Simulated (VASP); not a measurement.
# MgB2 (P6/mmm) in VASP: settings compared

The runs below take MgB2 through single point, with PBE, r2SCAN.

All numbers are computed with VASP 6.6.1; they aren't measurements. Logs are shortened: lines on timing, memory, paths and dates and some standing lists are left out, and cuts for length are marked.

### Step 1. The cell of the first run

The structure is hexagonal, space group P6/mmm (No. 191). The conventional cell has a = 3.074 Å, b = 3.074 Å, c = 3.531 Å, α = 90.00°, β = 90.00°, γ = 120.00°. Within 3.3 Å of Mg (site symmetry 6/mmm) lie 12 B at 2.50 Å and 6 Mg at 3.07 Å. B (site symmetry -6m2) has 3 B at 1.77 Å within 2.4 Å.

### Step 2. Single point, PBE

File INCAR:

```
ALGO = Normal ; EDIFF = 1E-6
ENCUT = 600 ; GGA = PE
GGA_COMPAT = False ; ISIF = 2
ISMEAR = -1 ; LASPH = True
LCHARG = True ; LELF = True
LREAL = False ; LVHAR = True
LWAVE = False ; NBANDS = 11
NELM = 120 ; PREC = Accurate
SIGMA = 0.1
```

File KPOINTS:

```
k-points
0
Gamma
  9 9 7
```

File POSCAR:

```
MgB2
1.0
    3.0743798241      0.0000000000      0.0000000000
   -1.5371899121      2.6624910286      0.0000000000
    0.0000000000      0.0000000000      3.5308446684
Mg B
1 2
Direct
    0.0000000000      0.0000000000      0.0000000000
    0.3333333333      0.6666666667      0.5000000000
    0.6666666667      0.3333333333      0.5000000000
```

Potentials or basis: VASP PAW PBE potentials, release 64 (Mg, B).

Started as:

```bash
cat potpaw_PBE.64/Mg/POTCAR potpaw_PBE.64/B/POTCAR > POTCAR
mpirun -np 1 vasp_std > vasp.out
```

OUTCAR:

```text
EDIFF = 1E-6
   ENCUT = 600
   GGA = PE
   ISIF = 2
   ISMEAR = -1
   LASPH = True
   LREAL = False
   NELM = 120
   PREC = Accurate

 ion  position               nearest neighbor table
   1  0.000  0.000  0.000-   2 2.50   3 2.50   2 2.50   3 2.50   3 2.50   3 2.50   2 2.50   2 2.50
                             3 2.50   3 2.50   2 2.50   2 2.50
   2  0.333  0.667  0.500-   3 1.77   3 1.77   3 1.77   1 2.50   1 2.50   1 2.50   1 2.50   1 2.50
                             1 2.50
   3  0.667  0.333  0.500-   2 1.77   2 1.77   2 1.77   1 2.50   1 2.50   1 2.50   1 2.50   1 2.50
                             1 2.50

  LATTYP: Found a hexagonal cell.
 ALAT       =     3.0743798241
 C/A-ratio  =     1.1484737965

  Lattice vectors:

 A1 = (   3.0743798241,   0.0000000000,   0.0000000000)
 A2 = (  -1.5371899121,   2.6624910286,   0.0000000000)
 A3 = (   0.0000000000,   0.0000000000,   3.5308446684)

Analysis of symmetry for initial positions (statically):
=====================================================================
 Subroutine PRICEL returns:
 Original cell was already a primitive cell.

 Routine SETGRP: Setting up the symmetry group for a
 hexagonal supercell.

 Subroutine GETGRP returns: Found 24 space group operations
 (whereof 24 operations were pure point group operations)
 out of a pool of 24 trial point group operations.

The static configuration has the point symmetry D_6h.

Analysis of symmetry for dynamics (positions and initial velocities):
=====================================================================
 Subroutine PRICEL returns:
 Original cell was already a primitive cell.

 Routine SETGRP: Setting up the symmetry group for a
 hexagonal supercell.

 Subroutine GETGRP returns: Found 24 space group operations
 (whereof 24 operations were pure point group operations)
 out of a pool of 24 trial point group operations.

The dynamic configuration has the point symmetry D_6h.

 Subroutine INISYM returns: Found 24 space group operations
 (whereof 24 operations are pure point group operations),
 and found     1 'primitive' translations

----------------------------------------------------------------------------------------

                                     Primitive cell

  volume of cell :      28.9018

  direct lattice vectors                    reciprocal lattice vectors
     3.074379824  0.000000000  0.000000000     0.325268853  0.187794060  0.000000000
    -1.537189912  2.662491029  0.000000000     0.000000000  0.375588120  0.000000000
     0.000000000  0.000000000  3.530844668     0.000000000  0.000000000  0.283218350

  length of vectors
     3.074379824  3.074379824  3.530844668     0.375588120  0.375588120  0.283218350

  position of ions in fractional coordinates (direct lattice)
     0.000000000  0.000000000  0.000000000
     0.333333333  0.666666667  0.500000000
     0.666666667  0.333333333  0.500000000

  ion indices of the primitive-cell ions
   primitive index   ion index
                 1           1
                 2           2
                 3           3

----------------------------------------------------------------------------------------

 KPOINTS: k-points

Automatic generation of k-mesh.
 Grid dimensions read from file:
 generate k-points for:    9    9    7

 Generating k-lattice:

  Cartesian coordinates                     Fractional coordinates (reciprocal lattice)
     0.036140984  0.020866007  0.000000000     0.111111111  0.000000000  0.000000000
     0.000000000  0.041732013  0.000000000     0.000000000  0.111111111  0.000000000
     0.000000000  0.000000000  0.040459764     0.000000000  0.000000000  0.142857143

  Length of vectors
     0.041732013  0.041732013  0.040459764

  Shift w.r.t. Gamma in fractional coordinates (k-lattice)
     0.000000000  0.000000000  0.000000000

 Subroutine IBZKPT returns following result:
 ===========================================

 Found     48 irreducible k-points:

 Following reciprocal coordinates:
            Coordinates               Weight
  0.000000  0.000000  0.000000      1.000000
  0.111111  0.000000  0.000000      6.000000
  0.222222 -0.000000  0.000000      6.000000
  0.333333  0.000000  0.000000      6.000000
  0.444444 -0.000000  0.000000      6.000000
  0.111111  0.111111  0.000000      6.000000
[... 16 lines left out ...]
  0.333333  0.222222  0.142857     24.000000
  0.333333  0.333333  0.142857      4.000000
 [... further k-points ...]
   k-points           NKPTS =     48   k-points in BZ     NKDIM =     48   number of bands    NBANDS=     11
   number of dos      NEDOS =    301   number of ions     NIONS =      3
   total plane-waves  NPLWV =  21952
   dimension x,y,z NGX =    28 NGY =   28 NGZ =   28
   dimension x,y,z NGXF=    56 NGYF=   56 NGZF=   56
   ions per type =               1   2
   NGX,Y,Z   is equivalent  to a cutoff of  15.14, 15.14, 13.18 a.u.
   NGXF,Y,Z  is equivalent  to a cutoff of  30.28, 30.28, 26.37 a.u.
 SYSTEM =  unknown system
   PREC   = accura    normal or accurate (medium, high low for compatibility)
   ISTART =      0    job   : 0-new  1-cont  2-samecut
   ICHARG =      2    charge: 1-file 2-atom 10-const
   ISPIN  =      1    spin polarized calculation?
   LNONCOLLINEAR =      F non collinear calculations
   LSORBIT =      F    spin-orbit coupling
   LASPH  =      T    aspherical Exc in radial PAW
   ENCUT  =  600.0 eV  44.10 Ry    6.64 a.u.   6.14  6.14  7.05*2*pi/ulx,y,z
   NELM   =    120;   NELMIN=  2; NELMDL= -5     # of ELM steps
   EDIFF  = 0.1E-05   stopping-criterion for ELM
   LREAL  =      F    real-space projection
   EDIFFG = 0.1E-04   stopping-criterion for IOM
   NSW    =      0    number of steps for IOM
   IBRION =     -1    ionic relax: 0-MD 1-quasi-New 2-CG
   NFREE  =      0    steps in history (QN), initial steepest desc. (CG)
   ISIF   =      2    stress and relaxation
   ISYM   =      2    0-nonsym 1-usesym 2-fastsym
   POTIM  = 0.5000    time-step for ionic-motion
   TEBEG  =    0.0;   TEEND  =   0.0 temperature during run
   PSTRESS=    0.0 pullay stress
   NELECT =       8.0000    total number of electrons
   NUPDOWN=      -1.0000    fix difference up-down
   EMIN   =  10.00;   EMAX   =-10.00  energy-range for DOS
   EFERMI =   0.00;   METHOD = LEGACY
   ISMEAR =    -1;   SIGMA  =   0.10  broadening in eV -4-tet -1-fermi 0-gaus
   EFERMI_NEDOS =   21; number of points for ismear=-14 and -15
   IALGO  =     38    algorithm
   IMIX   =      4    mixing-type and parameters
     AMIX     =   0.40;   BMIX     =  1.00
     AMIX_MAG =   1.60;   BMIX_MAG =  1.00
  volume/ion in A,a.u.               =       9.63        65.01
  Fermi-wavevector in a.u.,A,eV,Ry     =   1.066916  2.016178 15.487633  1.138309
  Thomas-Fermi vector in A             =   2.202515
   LORBIT       =      0    0 simple, 1 ext, 2 COOP (PROOUT), +10 PAW based schemes
   GGA     = PE    functional components
   LHFCALC =     F    Hartree Fock is set to
   AEXX    =    0.0000 exact exchange contribution
   IVDW    =     0    specifies the selected vdW correction
   LEPSILON=     F    determine dielectric tensor
   LRPA    =     F    only Hartree local field effects (RPA)
 non-spin polarized calculation
  energy-cutoff  :      600.00
  volume of cell :       28.90
 maximum number of plane-waves:       981
 NGX is ok and might be reduce to    28

 number of electron       8.0000000 magnetization

 Free energy of the ion-electron system (eV)
  ---------------------------------------------------
  ext. energy  EPLUGINS =         0.00000000
  ---------------------------------------------------
  free energy    TOTEN  =       -15.33760414 eV

  energy without entropy =      -15.31696651  energy(sigma->0) =      -15.32728532

 E-fermi :   5.3219     XC(G=0): -10.9259

 val. band max:        5.2857736722   @ k =   0.1111   0.0000   0.1429
 cond. band min:       5.4304287063   @ k =   0.1111   0.0000   0.2857
 fundamental gap:      0.1446550341
 Fermi energy:         5.3218742612

 k-point     1 :       0.0000    0.0000    0.0000
  band No.  band energies     occupation
      1      -7.1417      2.00000
      2       2.2999      2.00000
      3       5.7005      0.04434
      4       5.7005      0.04434
      5       6.8681      0.00000
      6      11.6838      0.00000
      7      11.6838      0.00000
      8      13.5196      0.00000
      9      15.3111      0.00000
     10      18.0776      0.00000
     11      21.4556      0.00000

 k-point     2 :       0.1111    0.0000    0.0000
  band No.  band energies     occupation
      1      -6.9263      2.00000
      2       2.5106      2.00000
      3       4.6666      1.99715
      4       5.2243      1.45242
      5       7.0653      0.00000
      6      11.4955      0.00000
      7      12.5950      0.00000
      8      13.9807      0.00000
      9      14.5545      0.00000
     10      19.1141      0.00000
     11      20.5396      0.00000

 k-point     3 :       0.2222   -0.0000    0.0000
  band No.  band energies     occupation
      1      -6.2844      2.00000
      2       2.5202      2.00000
      3       3.1335      2.00000
      4       4.3373      1.99989
      5       7.6546      0.00000
      6      10.8667      0.00000
      7      12.6931      0.00000
      8      14.6347      0.00000
      9      14.7476      0.00000
     10      19.5572      0.00000
     11      19.5861      0.00000
[... 267 lines left out ...]
 k-point    23 :       0.3333    0.2222    0.1429
  band No.  band energies     occupation
      1      -3.0878      2.00000
      2      -1.2521      2.00000
      3       0.7260      2.00000
      4       4.8630      1.97988
      5       7.1551      0.00000
      6      11.9263      0.00000
      7      12.4340      0.00000
      8      13.0305      0.00000
      9      14.9640      0.00000
     10      17.7566      0.00000
     11      18.9109      0.00000

 k-point    24 :       0.3333    0.3333    0.1429
  band No.  band energies     occupation
      1      -1.8259      2.00000
      2      -1.8259      2.00000
      3      -0.4401      2.00000
      4       6.0486      0.00140
      5       6.0486      0.00140
      6      11.9450      0.00000
      7      12.8035      0.00000
      8      12.8035      0.00000
      9      15.9827      0.00000
     10      17.9388      0.00000
     11      17.9388      0.00000

 [... further k-points ...]
[... 5 lines left out ...]
  --------------------------------------------------------------------------------------
  -------------------------------------------------------------------------------------
  Total       -0.0399054     -0.0399054     -0.0735185      0.0000000     -0.0000000      0.0000000
  in kB       -2.2121680     -2.2121680     -4.0755171      0.0000000     -0.0000000      0.0000000
  external PRESSURE =      -2.8332844 kB  Pullay stress =       0.0000000 kB

 VOLUME and BASIS-vectors are now :
 -----------------------------------------------------------------------------
  energy-cutoff  :      600.00
  volume of cell :       28.90
      direct lattice vectors                 reciprocal lattice vectors
     3.074379824  0.000000000  0.000000000     0.325268853  0.187794060  0.000000000
    -1.537189912  2.662491029  0.000000000     0.000000000  0.375588120  0.000000000
     0.000000000  0.000000000  3.530844668     0.000000000  0.000000000  0.283218350

 POSITION                                       TOTAL-FORCE (eV/Angst)
 -----------------------------------------------------------------------------------
      0.00000      0.00000      0.00000        -0.000000      0.000000      0.000000
     -0.00000      1.77499      1.76542        -0.000000      0.000000     -0.000000
      1.53719      0.88750      1.76542         0.000000     -0.000000      0.000000
 -----------------------------------------------------------------------------------
    total drift:                                0.000000      0.000000     -0.000000

  FREE ENERGIE OF THE ION-ELECTRON SYSTEM (eV)
  ---------------------------------------------------
  free  energy   TOTEN  =       -15.3376041381 eV

  energy  without entropy=      -15.3169665112  energy(sigma->0) =      -15.32728532
```

It took 19 s on 1 thread of Intel Xeon 8481C, shared host; peak memory 0.17 GiB.

What came out:

- Free energy: -15.3376 eV
- Pressure: -0.3 GPa
- Band gap on the k mesh: zero (bands 4 and 5 overlap by 3.63 eV)

Stress tensor (GPa, compression positive):
```
-0.22  0.00  0.00
 0.00 -0.22  0.00
 0.00  0.00 -0.41
```

Levels at points of the mesh, in eV from the Fermi level:
| k point | band 1 | band 2 | band 3 | band 4 | band 5 | band 6 | band 7 | band 8 |
| --- | --- | --- | --- | --- | --- | --- | --- | --- |
| (0.00, 0.00, 0.00) | -12.46 | -3.02 | 0.38 | 0.38 | 1.55 | 6.36 | 6.36 | 8.20 |

### Step 3. Single point, r2SCAN

This run uses another cell than the first one, of 9.55 Å³/atom.

File POSCAR:

```
MgB2
1.0
    3.0681214824      0.0000000000      0.0000000000
   -1.5340607412      2.6570711457      0.0000000000
    0.0000000000      0.0000000000      3.5159777082
Mg B
1 2
Direct
    0.0000000000      0.0000000000      0.0000000000
    0.3333333333      0.6666666667      0.5000000000
    0.6666666667      0.3333333333      0.5000000000
```

File INCAR.step1:

```
ALGO = Normal
EDIFF = 1E-5
ENCUT = 660
GGA = PE
GGA_COMPAT = F
ISMEAR = -1
LASPH = T
LCHARG = F
LREAL = F
LWAVE = T
NBANDS = 11
NELM = 120
PREC = Accurate
SIGMA = 0.1
```

File INCAR.step2:

```
ALGO = Normal
EDIFF = 1E-6
ENCUT = 660
GGA_COMPAT = F
ISIF = 2
ISMEAR = -1
ISTART = 1
LASPH = T
LCHARG = F
LMIXTAU = T
LREAL = F
LWAVE = F
METAGGA = R2SCAN
NBANDS = 11
NELM = 120
PREC = Accurate
SIGMA = 0.1
```

KPOINTS is that of step 2.

Potentials or basis: VASP PAW PBE potentials, release 64 (Mg, B).

Started as:

```bash
cat potpaw_PBE.64/Mg/POTCAR potpaw_PBE.64/B/POTCAR > POTCAR
cp INCAR.step1 INCAR
mpirun -np 1 vasp_std > vasp.out
cp INCAR.step2 INCAR
mpirun -np 1 vasp_std > vasp.out
```

OUTCAR:

```text
EDIFF = 1E-6
   ENCUT = 660
   ISIF = 2
   ISMEAR = -1
   ISTART = 1
   LASPH = T
   LREAL = F
   METAGGA = R2SCAN
   NELM = 120
   PREC = Accurate

 ion  position               nearest neighbor table
   1  0.000  0.000  0.000-   2 2.50   3 2.50   2 2.50   3 2.50   3 2.50   3 2.50   2 2.50   2 2.50
                             3 2.50   3 2.50   2 2.50   2 2.50
   2  0.333  0.667  0.500-   3 1.77   3 1.77   3 1.77   1 2.50   1 2.50   1 2.50   1 2.50   1 2.50
                             1 2.50
[... 536 lines left out ...]
  FORCE on cell =-STRESS in cart. coord.  units (eV):
  Direction    XX          YY          ZZ          XY          YZ          ZX
  --------------------------------------------------------------------------------------
  -------------------------------------------------------------------------------------
  Total       -0.0475922     -0.0475922     -0.1144942      0.0000000      0.0000000      0.0000000
  in kB       -2.6602600     -2.6602600     -6.3998857      0.0000000      0.0000000      0.0000000
  external PRESSURE =      -3.9068019 kB  Pullay stress =       0.0000000 kB

 VOLUME and BASIS-vectors are now :
 -----------------------------------------------------------------------------
  energy-cutoff  :      660.00
  volume of cell :       28.66
      direct lattice vectors                 reciprocal lattice vectors
     3.068121482  0.000000000  0.000000000     0.325932335  0.188177122  0.000000000
    -1.534060741  2.657071146  0.000000000     0.000000000  0.376354243  0.000000000
     0.000000000  0.000000000  3.515977708     0.000000000  0.000000000  0.284415910

 POSITION                                       TOTAL-FORCE (eV/Angst)
 -----------------------------------------------------------------------------------
      0.00000      0.00000      0.00000         0.000000      0.000000      0.000000
     -0.00000      1.77138      1.75799         0.000000      0.000000     -0.000000
      1.53406      0.88569      1.75799        -0.000000      0.000000      0.000000
 -----------------------------------------------------------------------------------
    total drift:                               -0.000000      0.000000     -0.000000

  FREE ENERGIE OF THE ION-ELECTRON SYSTEM (eV)
  ---------------------------------------------------
  free  energy   TOTEN  =       -19.4217223120 eV

  energy  without entropy=      -19.4036552860  energy(sigma->0) =      -19.41268880
```

Run time: 2.1 min. Hardware: 1 thread of Intel Xeon (Emerald Rapids), shared host; peak memory 0.18 GiB.

What came out:

```yaml
Free_energy: -19.4217 eV
Pressure: -0.4 GPa
Band_gap_on_the_k_mesh: zero (bands 4 and 5 overlap by 3.85 eV)
```

Caveat: the PAW data sets were made with another functional, which shifts forces and pressure a little.

The gap in the log of VASP goes by the Fermi energy; the results here count the filled bands.